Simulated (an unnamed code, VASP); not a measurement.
Zn4SeS3: VASP beside the unnamed code

File INCAR:

```
SYSTEM = Zn4SeS3
ALGO = Normal ; EDIFF = 1E-7
EDIFFG = -0.025 ; ENCUT = 500
GGA = PE ; GGA_COMPAT = .False.
IBRION = 2 ; ISIF = 3
ISMEAR = 0 ; LASPH = .True.
LCHARG = .False. ; LREAL = .False.
LWAVE = .False. ; NELM = 120
NELMIN = 4 ; NSW = 80
PREC = Accurate ; SIGMA = 0.1
```

KPOINTS

```
k-points
0
Gamma
  4 4 2
  0 0 0
```

The input POSCAR:

```
Zn4SeS3
1.0
    3.8091462088     -0.0823076301      0.0143701204
   -0.0823076301      3.8343199738      0.0347421748
    0.0406262675      0.0982208119     11.0976720230
Zn Se S
4 1 3
Direct
    0.4483889705      0.9762581710      0.8858974835
    0.0063360892      0.4839696203      0.1183571269
    0.4741332590      0.9720006980      0.3679176255
    0.0314830263      0.4565457513      0.6136007043
   -0.0381639700     -0.0280758282      0.5163225183
    0.0441861940      1.0899325355      0.9888614577
    0.5151315365      0.4826794207      0.2497463467
    0.5185048944      0.5666896313      0.7592967371
```

Input for the unnamed code:

```yaml
crystal:
  lattice:
    - [3.8091462088, -0.0823076301, 0.0143701204]
    - [-0.0823076301, 3.8343199738, 0.0347421748]
    - [0.0406262675, 0.0982208119, 11.097672023]
  atoms:
    - { symbol: Zn, position: [0.4483889705, 0.976258171, 0.8858974835] }
    - { symbol: Zn, position: [0.0063360892, 0.4839696203, 0.1183571269] }
    - { symbol: Zn, position: [0.474133259, 0.972000698, 0.3679176255] }
    - { symbol: Zn, position: [0.0314830263, 0.4565457513, 0.6136007043] }
    - { symbol: Se, position: [-0.03816397, -0.0280758282, 0.5163225183] }
    - { symbol: S, position: [0.044186194, 1.0899325355, 0.9888614577] }
    - { symbol: S, position: [0.5151315365, 0.4826794207, 0.2497463467] }
    - { symbol: S, position: [0.5185048944, 0.5666896313, 0.7592967371] }
basis:
  ecutwfc: 420
kpoints:
  mp_grid: { grid: [4, 4, 2] }
hamiltonian:
  xc: pbe
scf:
  occupations: { method: gaussian, width: 0.1 }
  lower_state_search: "off"
output:
  forces: true
  stress: true
  eigenvalues: true
relax:
  adjacent_minimum: "off"
  f_tol: 0.025
  max_steps: 60
  cell: { stress_tol: 0.25 }
```

Alike in both runs: task relaxation of cell and atoms; functional PBE; k mesh 4 × 4 × 2; occupations gaussian, width 0.1 eV; no spin polarisation.

|  | VASP | unnamed code |
| --- | --- | --- |
| version | VASP 6.6.1 | unnamed code |
| potentials or method | VASP PAW PBE potentials, release 64 (Zn, Se, S) | scalar-relativistic, plane waves, PAW |
| plane-wave cutoff (eV) | 500 | 420 |
| valence electrons in the cell | 72 | 82 |

The unnamed code gave:

* gap on the k mesh at the Fermi level, each at its own relaxed structure (eV): 1.69
* relaxed volume (Å³/atom): 21.00
* relaxed length of the cell vector where the two differ most in proportion (Å): 3.911

Which values does VASP return?

gap on the k mesh at the Fermi level, each at its own relaxed structure (eV): 1.69; relaxed volume (Å³/atom): 21.04; relaxed length of the cell vector where the two differ most in proportion (Å): 3.915.

VASP's potentials hold 72 valence electrons a cell and the unnamed code's 82, so a difference there can come from the potentials and not from the codes.

Run times:

- unnamed code: 38 s of wall time on 1 thread of an Intel Xeon 6975P-C (Granite Rapids), started by `dft run input.yaml --threads 1 --pin off --max-ram 2560MiB --backend cpu --events-out ev --progress --plain --runs-dir out`.

Each run was timed once on a shared host, so it is rough. The unnamed code's time covers its whole relaxation, of 5 steps. The unnamed code was a development build.
